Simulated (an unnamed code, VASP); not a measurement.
Al2O3: VASP beside the unnamed code

```
CELL_PARAMETERS angstrom
3.12499 -2.88028 0.00000
3.12499 2.88028 0.00000
0.00000 0.00000 6.20646
ATOMIC_POSITIONS crystal
Al 0.00000 0.00000 0.79981
Al 0.00000 0.00000 0.20019
Al 0.50000 0.50000 0.00000
Al 0.50000 0.50000 0.50000
O 0.71150 0.28850 0.71343
O 0.71150 0.28850 0.28657
O 0.28850 0.71150 0.71343
O 0.28850 0.71150 0.28657
O 0.79178 0.79178 0.00000
O 0.20822 0.20822 0.00000
```

Change from the starting cell: ordered vacancies on the anion sites of rutile (Cmmm, No. 65).

Alike in both runs: functional PBE; k mesh 4 × 4 × 4; occupations gaussian, width 0.1 eV; no spin polarisation.

The unnamed code relaxed the structure, and its values are those at the end. VASP's run is a single point on that final structure, the one shown.

|  | VASP | unnamed code |
| --- | --- | --- |
| version | VASP 6.6.1 | unnamed code |
| potentials or method | VASP PAW PBE potentials, release 64 (Al, O) | scalar-relativistic, plane waves, PAW |
| plane-wave cutoff (eV) | 520 | 420 |
| valence electrons in the cell | 48 | 48 |

VASP gave:

| Quantity | Value |
| --- | --- |
| gap on the k mesh at the Fermi level (eV) | 2.38 |
| least direct gap on the mesh (eV) | 2.85 |
| pressure (GPa) | 0.0 |
| rms of the force components (eV/Å) | 0.007 |

**Question.** Which values does the unnamed code return?

**Answer.** gap on the k mesh at the Fermi level (eV): 2.40; least direct gap on the mesh (eV): 2.87; pressure (GPa): 0.0; rms of the force components (eV/Å): 0.002.

Cost of the runs:

- unnamed code: 31 s of wall time on 1 thread of an Intel Xeon 6975P-C (Granite Rapids), started by `dft run input.yaml --threads 1 --pin off --max-ram 2560MiB --backend cpu --events-out ev --progress --plain --runs-dir out`.

Each run was timed once on a shared host, so it is rough. The unnamed code's time covers its whole relaxation, of 11 steps. The unnamed code was a development build.
